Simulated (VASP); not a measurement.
Wanted: the native input for a VASP 6.6.1 run.

| Property | Result |
| --- | --- |
| Task | single point |
| Functional | r2SCAN |
| Potentials or basis | VASP PAW PBE potentials, release 64 (Pb_d) |
| Cutoff | 550 eV |
| k mesh | 6 × 6 × 6 |
| Occupations | gaussian, width 0.1 eV |
| Spin | no spin polarisation |
| Dipole correction | no |
| Further INCAR settings | ALGO = Normal; EDIFF = 1e-06; NBANDS = 21 |

The system is Pb.

```
Pb
1.0
     0.00000    3.28587    3.28587
     3.28587    0.00000    3.28587
     3.28587    3.28587    0.00000
Pb
2
Direct
  0.50000 0.50000 0.50000
  0.75000 0.75000 0.75000
```

This isn't the form of Pb at room conditions, which is fcc.

These files were run (other wordings do the same):

POSCAR

```
Pb
1.0
    0.0000000000      3.2858725824      3.2858725824
    3.2858725824      0.0000000000      3.2858725824
    3.2858725824      3.2858725824      0.0000000000
Pb
2
Direct
    0.5000000000      0.5000000000      0.5000000000
    0.7500000000      0.7500000000      0.7500000000
```

INCAR.step1

```
PREC = Accurate
ENCUT = 550
ISMEAR = 0
SIGMA = 0.1
LREAL = F
LASPH = T
NELM = 120
NBANDS = 21
GGA = PE
ALGO = Normal
EDIFF = 1E-5
LWAVE = T
LCHARG = F
GGA_COMPAT = F
```

INCAR.step2

```
PREC = Accurate
ENCUT = 550
EDIFF = 1E-6
ISMEAR = 0
SIGMA = 0.1
LREAL = F
LASPH = T
NELM = 120
ALGO = Normal
ISIF = 2
LWAVE = F
LCHARG = F
METAGGA = R2SCAN
LMIXTAU = T
NBANDS = 21
ISTART = 1
GGA_COMPAT = F
```

KPOINTS

```
Automatic mesh
0
Gamma
  6 6 6
```

Potentials or basis: VASP PAW PBE potentials, release 64 (Pb_d).

Run with:

```bash
$ cat potpaw_PBE.64/Pb_d/POTCAR > POTCAR
$ cp INCAR.step1 INCAR
$ mpirun -np 1 vasp_std > vasp.out
$ cp INCAR.step2 INCAR
$ mpirun -np 1 vasp_std > vasp.out
```

Results of the run:

| Property | Result |
| --- | --- |
| Pressure | 7.8 GPa |
| Band gap on the k mesh | zero (bands 14 and 15 overlap by 1.25 eV) |

Caveat: the cell stands under pressure; the PAW data sets were made with another functional, which shifts forces and pressure a little; spin-orbit coupling is left out, which moves the levels of the heavy elements.

Wall time 73 s on 1 thread of Intel Xeon 8259CL (shared host), peak memory 0.22 GiB.
